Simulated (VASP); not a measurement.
Mg3SiN, 5 atoms in the cell. It takes space group Pm-3m (No. 221, cubic). The conventional cell has a = 4.245 Å, b = 4.245 Å, c = 4.245 Å, α = 90.00°, β = 90.00°, γ = 90.00°. Mg (site symmetry 4/mmm) has 2 N at 2.12 Å within 2.8 Å. Within 4.0 Å of Si (site symmetry m-3m) lie 12 Mg at 3.00 Å and 8 N at 3.68 Å. Within 2.8 Å of N (site symmetry m-3m) lie 6 Mg at 2.12 Å. The cell was generated, and may not be a known phase.

| Item | Value |
| --- | --- |
| Program | VASP 6.6.1 |
| Task | relaxation of cell and atoms |
| Functional | PBE |
| Potentials or basis | VASP PAW PBE potentials, release 64 (Mg, Si, N) |
| Cutoff | 600 eV |
| k mesh | 10 × 10 × 10 |
| Occupations | gaussian, width 0.1 eV |
| Spin | no spin polarisation |
| Dipole correction | no |
| Further INCAR settings | ALGO = Normal; EDIFF = 1e-07; IBRION = 2; EDIFFG = -0.01; NSW = 100; ISIF = 3 |

Potentials or basis: VASP PAW PBE potentials, release 64 (Mg, Si, N).

The run is started by

```console
$ cat potpaw_PBE.64/Mg/POTCAR potpaw_PBE.64/Si/POTCAR potpaw_PBE.64/N/POTCAR > POTCAR
$ mpirun -np 1 vasp_std > vasp.out
```

Hardware: 1 thread of Intel Xeon 8481C, on a shared host.

Q: How long does it take, and how much memory?

A: It took 59 s on 1 thread of Intel Xeon 8481C, on a shared host, peak memory 0.25 GiB. Counts: scf iterations 16, k points 56, ion steps 1.
